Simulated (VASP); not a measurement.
# Mg2CdS3 (I-4m2) in VASP: relaxation of cell and atoms with PBE

Aim: the relaxation of cell and atoms of Mg2CdS3 with PBE.

Program: VASP 6.6.1. These are calculated values, not measurements. Logs are shortened: lines on timing, memory, paths and dates and some standing lists are left out, and cuts for length are marked.

## (1) The cell of the first run

It takes space group I-4m2 (No. 119, tetragonal). Conventional cell: a = 4.090 Å, b = 4.090 Å, c = 17.249 Å, α = 90.00°, β = 90.00°, γ = 90.00°. Mg (site symmetry 2mm) has 4 S at 2.47 to 2.48 Å within 3.3 Å. Within 3.4 Å of Cd (site symmetry -4m2) lie 4 S at 2.56 Å. S (site symmetry 2mm) has 2 Mg at 2.47 Å and 2 Cd at 2.56 Å within 3.3 Å. S (site symmetry -4m2) has 4 Mg at 2.48 Å within 3.3 Å.

## (2) Relaxation of cell and atoms, PBE

INCAR

```
SYSTEM = Mg2CdS3
  PREC = Accurate
  ENCUT = 600
  EDIFF = 1E-6
  ISMEAR = 0
  SIGMA = 0.02
  LREAL = .FALSE.
  LASPH = .TRUE.
  NELM = 60
  ALGO = Normal
  ISIF = 3
  LWAVE = .FALSE.
  LCHARG = .FALSE.
  GGA = PE
  IBRION = 2
  NSW = 100
  EDIFFG = -0.01
```

KPOINTS

```
Automatic mesh
0
G
  10 10 10
  0 0 0
```

POSCAR

```
Mg2CdS3
1.0
   -2.0448449000      2.0448449000      8.6242616000
    2.0448449000     -2.0448449000      8.6242616000
    2.0448449000      2.0448449000     -8.6242616000
Mg Cd S
2 1 3
Direct
    0.8308650000      0.8308650000      0.0000000000
    0.1691350000      0.1691350000      0.0000000000
    0.5000000000      0.5000000000      0.0000000000
    0.5890490000      0.0890490000      0.5000000000
    0.2500000000      0.7500000000      0.5000000000
    0.9109510000      0.4109510000      0.5000000000
```

Potentials or basis: VASP PAW PBE potentials, release 64 (Mg, Cd, S).

Run with:

```
> cat potpaw_PBE.64/Mg/POTCAR potpaw_PBE.64/Cd/POTCAR potpaw_PBE.64/S/POTCAR > POTCAR
> mpirun -np 1 vasp_std > vasp.out
```

OUTCAR:

```text
SYSTEM = Mg2CdS3
   PREC = Accurate
   ENCUT = 600
   EDIFF = 1E-6
   ISMEAR = 0
   LREAL = .FALSE.
   LASPH = .TRUE.
   NELM = 60
   ISIF = 3
   GGA = PE
   IBRION = 2
   NSW = 100
   EDIFFG = -0.01

 ion  position               nearest neighbor table
   1  0.831  0.831  0.000-   6 2.47   6 2.47   5 2.48   5 2.48
   2  0.169  0.169  0.000-   4 2.47   4 2.47   5 2.48   5 2.48
   3  0.500  0.500  0.000-   4 2.56   6 2.56   4 2.56   6 2.56
   4  0.589  0.089  0.500-   2 2.47   2 2.47   3 2.56   3 2.56
   5  0.250  0.750  0.500-   1 2.48   2 2.48   1 2.48   2 2.48
   6  0.911  0.411  0.500-   1 2.47   1 2.47   3 2.56   3 2.56

  LATTYP: Found a body centered tetragonal cell.
 ALAT       =     4.0896898000
 C/A-ratio  =     4.2175627110

  Lattice vectors:

 A1 = (  -2.0448449000,   2.0448449000,   8.6242616000)
 A2 = (   2.0448449000,  -2.0448449000,   8.6242616000)
 A3 = (   2.0448449000,   2.0448449000,  -8.6242616000)

Analysis of symmetry for initial positions (statically):
=====================================================================
 Subroutine PRICEL returns:
 Original cell was already a primitive cell.

 Routine SETGRP: Setting up the symmetry group for a
 body centered tetragonal supercell.

 Subroutine GETGRP returns: Found  8 space group operations
 (whereof  8 operations were pure point group operations)
 out of a pool of 16 trial point group operations.

The static configuration has the point symmetry D_2d.

Analysis of symmetry for dynamics (positions and initial velocities):
=====================================================================
 Subroutine PRICEL returns:
 Original cell was already a primitive cell.

 Routine SETGRP: Setting up the symmetry group for a
 body centered tetragonal supercell.

 Subroutine GETGRP returns: Found  8 space group operations
 (whereof  8 operations were pure point group operations)
 out of a pool of 16 trial point group operations.

The dynamic configuration has the point symmetry D_2d.

 Subroutine INISYM returns: Found  8 space group operations
 (whereof  8 operations are pure point group operations),
 and found     1 'primitive' translations

----------------------------------------------------------------------------------------

                                     Primitive cell

  volume of cell :     144.2456

  direct lattice vectors                    reciprocal lattice vectors
    -2.044844900  2.044844900  8.624261600     0.000000000  0.244517323  0.057975978
     2.044844900 -2.044844900  8.624261600     0.244517323  0.000000000  0.057975978
     2.044844900  2.044844900 -8.624261600     0.244517323  0.244517323  0.000000000

  length of vectors
     9.096189833  9.096189833  9.096189833     0.251296508  0.251296508  0.345799714

  position of ions in fractional coordinates (direct lattice)
     0.830865000  0.830865000  0.000000000
     0.169135000  0.169135000  0.000000000
     0.500000000  0.500000000  0.000000000
     0.589049000  0.089049000  0.500000000
     0.250000000  0.750000000  0.500000000
     0.910951000  0.410951000  0.500000000

  ion indices of the primitive-cell ions
   primitive index   ion index
                 1           1
                 2           2
                 3           3
                 4           4
                 5           5
                 6           6

----------------------------------------------------------------------------------------

 KPOINTS: Automatic mesh

Automatic generation of k-mesh.
 Grid dimensions read from file:
 generate k-points for:   10   10   10

 Generating k-lattice:

  Cartesian coordinates                     Fractional coordinates (reciprocal lattice)
     0.000000000  0.024451732  0.005797598     0.100000000  0.000000000  0.000000000
     0.024451732  0.000000000  0.005797598     0.000000000  0.100000000  0.000000000
     0.024451732  0.024451732  0.000000000     0.000000000  0.000000000  0.100000000

  Length of vectors
     0.025129651  0.025129651  0.034579971

  Shift w.r.t. Gamma in fractional coordinates (k-lattice)
     0.000000000  0.000000000  0.000000000

 Subroutine IBZKPT returns following result:
 ===========================================

 Found    102 irreducible k-points:

 Following reciprocal coordinates:
            Coordinates               Weight
  0.000000  0.000000  0.000000      1.000000
  0.100000  0.000000  0.000000      8.000000
  0.200000  0.000000  0.000000      8.000000
  0.300000  0.000000  0.000000      8.000000
  0.400000  0.000000 -0.000000      8.000000
  0.500000 -0.000000  0.000000      4.000000
[... 16 lines left out ...]
  0.300000  0.300000  0.000000      8.000000
  0.400000  0.300000  0.000000     16.000000
 [... further k-points ...]
   k-points           NKPTS =    102   k-points in BZ     NKDIM =    102   number of bands    NBANDS=     21
   number of dos      NEDOS =    301   number of ions     NIONS =      6
   total plane-waves  NPLWV = 512000
   dimension x,y,z NGX =    80 NGY =   80 NGZ =   80
   dimension x,y,z NGXF=   160 NGYF=  160 NGZF=  160
   ions per type =               2   1   3
   NGX,Y,Z   is equivalent  to a cutoff of  14.62, 14.62, 14.62 a.u.
   NGXF,Y,Z  is equivalent  to a cutoff of  29.24, 29.24, 29.24 a.u.
 SYSTEM =  Mg2CdS3
   PREC   = accura    normal or accurate (medium, high low for compatibility)
   ISTART =      0    job   : 0-new  1-cont  2-samecut
   ICHARG =      2    charge: 1-file 2-atom 10-const
   ISPIN  =      1    spin polarized calculation?
   LNONCOLLINEAR =      F non collinear calculations
   LSORBIT =      F    spin-orbit coupling
   LASPH  =      T    aspherical Exc in radial PAW
   ENCUT  =  600.0 eV  44.10 Ry    6.64 a.u.  18.17 18.17 18.17*2*pi/ulx,y,z
   NELM   =     60;   NELMIN=  2; NELMDL= -5     # of ELM steps
   EDIFF  = 0.1E-05   stopping-criterion for ELM
   LREAL  =      F    real-space projection
   EDIFFG = -.1E-01   stopping-criterion for IOM
   NSW    =    100    number of steps for IOM
   IBRION =      2    ionic relax: 0-MD 1-quasi-New 2-CG
   NFREE  =      1    steps in history (QN), initial steepest desc. (CG)
   ISIF   =      3    stress and relaxation
   ISYM   =      2    0-nonsym 1-usesym 2-fastsym
   POTIM  = 0.5000    time-step for ionic-motion
   TEBEG  =    0.0;   TEEND  =   0.0 temperature during run
   PSTRESS=    0.0 pullay stress
   NELECT =      34.0000    total number of electrons
   NUPDOWN=      -1.0000    fix difference up-down
   EMIN   =  10.00;   EMAX   =-10.00  energy-range for DOS
   EFERMI =   0.00;   METHOD = LEGACY
   ISMEAR =     0;   SIGMA  =   0.02  broadening in eV -4-tet -1-fermi 0-gaus
   EFERMI_NEDOS =   21; number of points for ismear=-14 and -15
   IALGO  =     38    algorithm
   IMIX   =      4    mixing-type and parameters
     AMIX     =   0.40;   BMIX     =  1.00
     AMIX_MAG =   1.60;   BMIX_MAG =  1.00
  volume/ion in A,a.u.               =      24.04       162.24
  Fermi-wavevector in a.u.,A,eV,Ry     =   1.011270  1.911022 13.914216  1.022666
  Thomas-Fermi vector in A             =   2.144309
   LORBIT       =      0    0 simple, 1 ext, 2 COOP (PROOUT), +10 PAW based schemes
   GGA     = PE    functional components
   LHFCALC =     F    Hartree Fock is set to
   AEXX    =    0.0000 exact exchange contribution
   IVDW    =     0    specifies the selected vdW correction
   LEPSILON=     F    determine dielectric tensor
   LRPA    =     F    only Hartree local field effects (RPA)
 conjugate gradient relaxation of ions
 non-spin polarized calculation
 Gauss-broadening in eV      SIGMA  =   0.02
  energy-cutoff  :      600.00
  volume of cell :      144.25
 maximum number of plane-waves:      4847
 NGX is ok and might be reduce to    80

--------------------------------------- Ionic step        1  -------------------------------------------

 number of electron      33.9999999 magnetization

 Free energy of the ion-electron system (eV)
  ---------------------------------------------------
  ext. energy  EPLUGINS =         0.00000000
  ---------------------------------------------------
  free energy    TOTEN  =       -23.08266036 eV

  energy without entropy =      -23.08266036  energy(sigma->0) =      -23.08266036

------------------------ aborting loop because EDIFF is reached ----------------------------------------

  FORCE on cell =-STRESS in cart. coord.  units (eV):
  Direction    XX          YY          ZZ          XY          YZ          ZX
  --------------------------------------------------------------------------------------
  -------------------------------------------------------------------------------------
  Total        0.0085927      0.0085927      0.0128540      0.0000000      0.0000000      0.0000000
  in kB        0.0954416      0.0954416      0.1427735      0.0000000      0.0000000      0.0000000
  external PRESSURE =       0.1112189 kB  Pullay stress =       0.0000000 kB
[... 145 lines left out ...]
  energy  without entropy=      -23.0829466262  energy(sigma->0) =      -23.08294663

--------------------------------------- Ionic step        5  -------------------------------------------

 number of electron      33.9999999 magnetization

 Free energy of the ion-electron system (eV)
  ---------------------------------------------------
  ext. energy  EPLUGINS =         0.00000000
  ---------------------------------------------------
  free energy    TOTEN  =       -23.08294673 eV

  energy without entropy =      -23.08294673  energy(sigma->0) =      -23.08294673

 E-fermi :   1.1679     XC(G=0):  -8.5523

 val. band max:        1.0284471448   @ k =   0.0000   0.0000   0.0000
 cond. band min:       3.4040772931   @ k =   0.0000   0.0000   0.0000
 fundamental gap:      2.3756301483
 Fermi energy:         1.1679431417

 k-point     1 :       0.0000    0.0000    0.0000
  band No.  band energies     occupation
      1     -10.5734      2.00000
      2     -10.1455      2.00000
      3      -9.8790      2.00000
      4      -6.0171      2.00000
      5      -6.0171      2.00000
      6      -5.8722      2.00000
[... 550 lines left out ...]
      5      -5.8558      2.00000
      6      -5.8207      2.00000
[... 13 lines left out ...]
     20       6.1793      0.00000
     21       6.8180      0.00000

 [... further k-points ...]
[... 5 lines left out ...]
  --------------------------------------------------------------------------------------
  -------------------------------------------------------------------------------------
  Total        0.0323727      0.0323727      0.0161977      0.0000000      0.0000000      0.0000000
  in kB        0.3599145      0.3599145      0.1800834      0.0000000      0.0000000      0.0000000
  external PRESSURE =       0.2999708 kB  Pullay stress =       0.0000000 kB
[... 21 lines left out ...]
  FREE ENERGIE OF THE ION-ELECTRON SYSTEM (eV)
  ---------------------------------------------------
  free  energy   TOTEN  =       -23.0829467299 eV

  energy  without entropy=      -23.0829467299  energy(sigma->0) =      -23.08294673

 reached required accuracy - stopping structural energy minimisation
```

It took 1.9 h on 1 thread of Oxide Virtual Turin-like, shared host; peak memory 1.3 GiB.

Results:

| Quantity | Value |
| --- | --- |
| Free energy | -23.0829 eV |
| Relaxed volume | 24.02 Å³/atom |
| Relaxed cell | a = 9.093 Å, b = 9.093 Å, c = 9.093 Å, α = 154.02°, β = 154.02°, γ = 37.08° |
| Space group after relaxing (to 0.1 Å) | I-4m2 (No. 119) |
| Energy gained by relaxing | 0.0 meV/atom |
| Ionic steps | 5 |
| Pressure after relaxing | 0.0 GPa |
| Largest force after relaxing | 0.006 eV/Å |
| Band gap on the k mesh | 2.38 eV |

Forces on the atoms (eV/Å):
```
Mg   0.000  0.000 -0.006
Mg   0.000  0.000  0.006
Cd   0.000  0.000  0.000
S    0.000  0.000 -0.004
S    0.000  0.000  0.000
S    0.000  0.000  0.004
```

Step by step:
```tsv
step	energy change (eV)	largest force (eV/Å)	pressure (GPa)	volume (Å³)
1	0.0000	0.0458	0.01	144.25
2	-0.0002	0.0265	-0.01	144.28
3	-0.0002	0.0208	-0.03	144.33
4	-0.0003	0.0130	-0.01	144.21
5	-0.0003	0.0060	0.03	144.11
```

Final structure:
```
Mg Cd S
1.0
    -2.04425    2.04425    8.62110
     2.04425   -2.04425    8.62110
     2.04425    2.04425   -8.62110
Mg Cd S
2 1 3
Direct
  0.83071 0.83071 0.00000
  0.16929 0.16929 0.00000
  0.50000 0.50000 0.00000
  0.58944 0.08944 0.50000
  0.25000 0.75000 0.50000
  0.91056 0.41056 0.50000
```

A k mesh can miss the band edges.
